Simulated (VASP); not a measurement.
Input of a VASP 6.6.1 run:

File INCAR:

```
PREC     = Accurate       # precision mode
ENCUT    = 400            # plane-wave cutoff, eV
EDIFF    = 1E-6           # SCF threshold, eV
ISMEAR   = 0              # smearing method
SIGMA    = 0.02           # smearing width, eV
LREAL    = False          # projectors in reciprocal space
LASPH    = True           # aspherical terms in the spheres
NELM     = 120            # most SCF steps
ALGO     = Normal         # electronic algorithm
ISIF     = 2              # what is computed and relaxed
LWAVE    = False          # write WAVECAR
LCHARG   = False          # write CHGCAR
LDIPOL   = True         
IDIPOL   = 3            
DIPOL    = 0.5 0.5 0.500
GGA      = PE             # functional
IVDW     = 12             # dispersion correction
NBANDS   = 18             # bands
GGA_COMPAT= False        
NELMDL   = -8
```

The input KPOINTS:

```
Automatic mesh
0
Gamma
  9 9 1
```

File POSCAR:

```
PtSe2
1.0
    3.6440000000      0.0000000000      0.0000000000
   -1.8220000000      3.1557965714      0.0000000000
    0.0000000000      0.0000000000     32.0000000000
Pt Se
1 2
Direct
    0.0000000000      0.0000000000      0.5000000000
    0.3333333333      0.6666666667      0.5440937500
    0.6666666667      0.3333333333      0.4559062500
```

Potentials or basis: VASP PAW PBE potentials, release 64 (Pt, Se).

The run is started by

```sh
$ cat potpaw_PBE.64/Pt/POTCAR potpaw_PBE.64/Se/POTCAR > POTCAR
$ mpirun -np 1 vasp_std > vasp.out
```

(1) Estimate the band gap on the k mesh.

(2) Estimate the dispersion energy per atom.

(3) Predict the largest force.

Answers

(1) 1.13 eV (least direct gap 1.34 eV).

(2) -0.305 eV.

(3) 0.580 eV/Å.

Caveat: spin-orbit coupling is left out, which moves the levels of the heavy elements.

The PBE+D3(BJ) single point behind this (3 atoms in its input) took 75 s (wall time) on one MPI rank of Intel Xeon 8481C. The host was shared, so the time is rough.
